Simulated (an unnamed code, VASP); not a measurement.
# Two plane-wave programs on Ga2BAs3

```xyz
12
Lattice="5.7424 -3.3126 0.0000 5.7424 3.3126 0.0000 0.0000 0.0000 6.2679" Properties=species:S:1:pos:R:3 pbc="T T T"
Ga    7.5970    1.1016    3.1108
Ga    3.8877   -1.1016   -0.0232
Ga    3.8877    1.1016    3.1108
Ga    7.5970   -1.1016   -0.0232
B     5.7424    2.3360    0.0125
B     5.7424   -2.3360    3.1465
As    4.0489    1.2822    0.6572
As    7.4359    1.2822    0.6572
As    5.7424   -2.4182    0.9804
As    4.0489   -1.2822    3.7911
As    7.4359   -1.2822    3.7911
As    5.7424    2.4182    4.1143
```

Alike in both runs: functional PBE; k mesh 3 × 3 × 3; occupations gaussian, width 0.2 eV; no spin polarisation.

The unnamed code relaxed the structure, and its values are those at the end. VASP's run is a single point on that final structure, the one shown.

|  | VASP | unnamed code |
| --- | --- | --- |
| version | VASP 6.6.1 | unnamed code |
| potentials or method | VASP PAW PBE potentials, release 64 (Ga_d, B, As) | scalar-relativistic, plane waves, PAW |
| plane-wave cutoff (eV) | 520 | 420 |
| valence electrons in the cell | 88 | 148 |

The unnamed code gave:

- gap on the k mesh at the Fermi level (eV): 0.67
- least direct gap on the mesh (eV): 0.67
- pressure (GPa): -0.1
- rms of the force components (eV/Å): 0.031

Question: Estimate VASP's values.

Answer: gap on the k mesh at the Fermi level (eV): 0.66; least direct gap on the mesh (eV): 0.66; pressure (GPa): 0.2; rms of the force components (eV/Å): 0.034.

VASP's potentials hold 88 valence electrons a cell and the unnamed code's 148, so a difference there can come from the potentials and not from the codes.

Run times:

|  | unnamed code | VASP |
| --- | --- | --- |
| wall time | 135 s | not given |
| run on | 1 thread | 1 core |
| processor | Intel Xeon Platinum 8259CL (Skylake/Cascade Lake) | Intel Xeon Platinum 8375C (Ice Lake) |
| launch command | `dft run input.yaml --threads 1 --pin off --max-ram 2560MiB --backend cpu --events-out ev --progress --plain --runs-dir out` | `mpirun -np 1 vasp_std > vasp.out` |

Each time is that of a single run on a shared host, so it is rough. The unnamed code's time covers its whole relaxation, of 5 steps. The unnamed code was a development build.
